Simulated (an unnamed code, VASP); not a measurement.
# RbBr: VASP beside the unnamed code

INCAR

```
PREC = Accurate
ENCUT = 520
EDIFF = 1E-8
ISMEAR = -1
SIGMA = 0.03
LREAL = False
LASPH = True
NELM = 80
ALGO = Normal
ISIF = 2
LWAVE = False
LCHARG = False
GGA = PS
LEFG = True
NBANDS = 15
```

KPOINTS

```
Automatic mesh
0
Gamma
  7 7 7
```

File POSCAR:

```
RbBr
1.0
    0.0000000000      3.3932250000      3.4275000000
    3.3932250000      0.0000000000      3.4275000000
    3.3932250000      3.3932250000      0.0000000000
Rb Br
1 1
Direct
    0.0000000000      0.0000000000      0.0000000000
    0.5000000000      0.5000000000      0.5000000000
```

Input for the unnamed code:

```yaml
crystal:
  lattice:
    - [0.0, 3.393225, 3.4275]
    - [3.393225, 0.0, 3.4275]
    - [3.393225, 3.393225, 0.0]
  atoms:
    - { symbol: Rb, position: [0.0, 0.0, 0.0] }
    - { symbol: Br, position: [0.5, 0.5, 0.5] }
kpoints:
  mp_grid: { grid: [7, 7, 7] }
scf:
  occupations: { method: fermi_dirac, width: 0.03 }
hamiltonian:
  xc: pbesol
  pseudopotentials: { kind: paw }
output:
  forces: true
  stress: true
  eigenvalues: true
  efg: { contact_densities: true }
  write_density: true
  write_potential: true
  elf: true
  volumetric_format: npy
```

Change from the starting cell: equal xx and yy strain of -1 %, PAW files.

Alike in both runs: task electric field gradients; functional PBEsol; k mesh 7 × 7 × 7; occupations fermi-dirac, width 0.03 eV; no spin polarisation.

|  | VASP | unnamed code |
| --- | --- | --- |
| version | VASP 6.6.1 | unnamed code |
| potentials or method | VASP PAW PBE potentials, release 64 (Rb_sv, Br) | PAW with the unnamed code's default frozen-core files, scalar-relativistic |
| plane-wave cutoff (eV) | 520 | 420 |
| valence electrons in the cell | 16 | 16 |

|  | VASP | unnamed code | unnamed code less VASP |
| --- | --- | --- | --- |
| gap on the k mesh at the Fermi level (eV) | 4.25 | 4.25 | +0.003 |
| pressure (GPa) | 0.3 | 0.2 | -0.04 |
| traceless stress, the component that is largest in VASP (GPa) | -0.21 | -0.21 | +0.004 |
| size of Vzz on the site where it differs most (V/Å²) | 3.3 | 3.8 | +0.52 |

VASP's potentials were made for PBE, not for PBEsol.

How long it took:

- unnamed code: 4.2 s of wall time on 1 thread of an Arm Neoverse V2, started by `dft run input.yaml --threads 1 --pin off --max-ram 3072MiB --backend cpu --events-out ev --progress --plain --runs-dir out`.

Each time is that of a single run on a shared host, so it is rough. A time includes anything else that the run computed. The unnamed code was a development build. These times show the scale of the cost.
